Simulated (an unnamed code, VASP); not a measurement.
**HfF5: VASP beside the unnamed code**

```
Hf F
1.0
     4.27484    0.00000    0.00000
    -2.13742    3.70212    0.00000
     0.00000    0.00000    5.12434
Hf F
1 5
Direct
  0.00000 0.00000 0.00000
  0.33333 0.66667 0.50000
  0.66667 0.33333 0.50000
  0.50000 0.00000 0.00000
  0.00000 0.50000 0.00000
  0.50000 0.50000 0.00000
```

Alike in both runs: task relaxation of cell and atoms; functional PBE; k mesh 12 × 12 × 8; occupations gaussian, width 0.1 eV; no spin polarisation.

```csv
,VASP,unnamed code
version,VASP 6.6.1,unnamed code
potentials or method,"VASP PAW PBE potentials, release 64 (Hf_pv, F)","scalar-relativistic, plane waves, PAW"
plane-wave cutoff (eV),600,420
valence electrons in the cell,45,61
```

The unnamed code gave:

- gap on the k mesh at the Fermi level, each at its own relaxed structure (eV): none
- relaxed volume (Å³/atom): 13.53
- relaxed length of the cell vector where the two differ most in proportion (Å): 5.126

Question: Which values does VASP return?

Answer: gap on the k mesh at the Fermi level, each at its own relaxed structure (eV): none; relaxed volume (Å³/atom): 13.24; relaxed length of the cell vector where the two differ most in proportion (Å): 5.072.

A gap of «none» marks a metal or a gap that the smearing closes. VASP's potentials hold 45 valence electrons a cell and the unnamed code's 61, so a difference there can come from the potentials and not from the codes.

Spin-orbit coupling is off throughout.

Run times:

- unnamed code: 57 s of wall time on 1 thread of an Intel Xeon Platinum 8259CL (Skylake/Cascade Lake), started by `dft run input.yaml --threads 1 --pin off --max-ram 2560MiB --backend cpu --events-out ev --progress --plain --runs-dir out`.

Each time is that of a single run on a shared host, so it is rough. The unnamed code's time covers its whole relaxation, of 3 steps. The unnamed code was a development build.
